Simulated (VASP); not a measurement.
Wanted: the native input for a VASP 6.6.1 run.

```
Task                   : single point
Functional             : PBEsol
Potentials or basis    : VASP PAW PBE potentials, release 64 (Zr_sv, O)
Cutoff                 : 600 eV
k mesh                 : 8 × 8 × 8
Occupations            : gaussian, width 0.05 eV
Spin                   : no spin polarisation
Dipole correction      : no
Further INCAR settings : ALGO = Normal; EDIFF = 1e-06; NBANDS = 19
```

The structure of ZrO2 lies in POSCAR:

```
ZrO2
1.0
   -0.1373306050      2.5310101658      2.5310101658
    2.5310101658     -0.1373306050      2.5310101658
    2.5310101658      2.5310101658     -0.1373306050
Zr O
1 2
Direct
    0.0000000000      0.0000000000      0.0000000000
    0.2535821282      0.2535821282      0.2535821282
    0.7464178718      0.7464178718      0.7464178718
```

These files were run (other wordings do the same):

INCAR

```
PREC = Accurate ; ENCUT = 600
EDIFF = 1E-6 ; ISMEAR = 0
SIGMA = 0.05 ; LREAL = F
LASPH = T ; NELM = 120
ALGO = Normal ; ISIF = 2
LWAVE = F ; LCHARG = F
GGA = PS ; NBANDS = 19
GGA_COMPAT = F
```

KPOINTS

```
Automatic mesh
0
Gamma
  8 8 8
```

Potentials or basis: VASP PAW PBE potentials, release 64 (Zr_sv, O).

Command:

```sh
$ cat potpaw_PBE.64/Zr_sv/POTCAR potpaw_PBE.64/O/POTCAR > POTCAR
$ mpirun -np 1 vasp_std > vasp.out
```

It gave:

```json
{
 "Pressure": "-15.8 GPa",
 "Largest force": "0.013 eV/Å",
 "Band gap on the k mesh": "3.16 eV, indirect (least direct gap 3.53 eV)"
}
```

Caveat: the PAW data sets were made with another functional, which shifts forces and pressure a little.

Wall time 25 s on 1 thread of Intel(R) Xeon(R) 6975P-C (Granite Rapids), with other jobs on the host, peak memory 0.19 GiB.
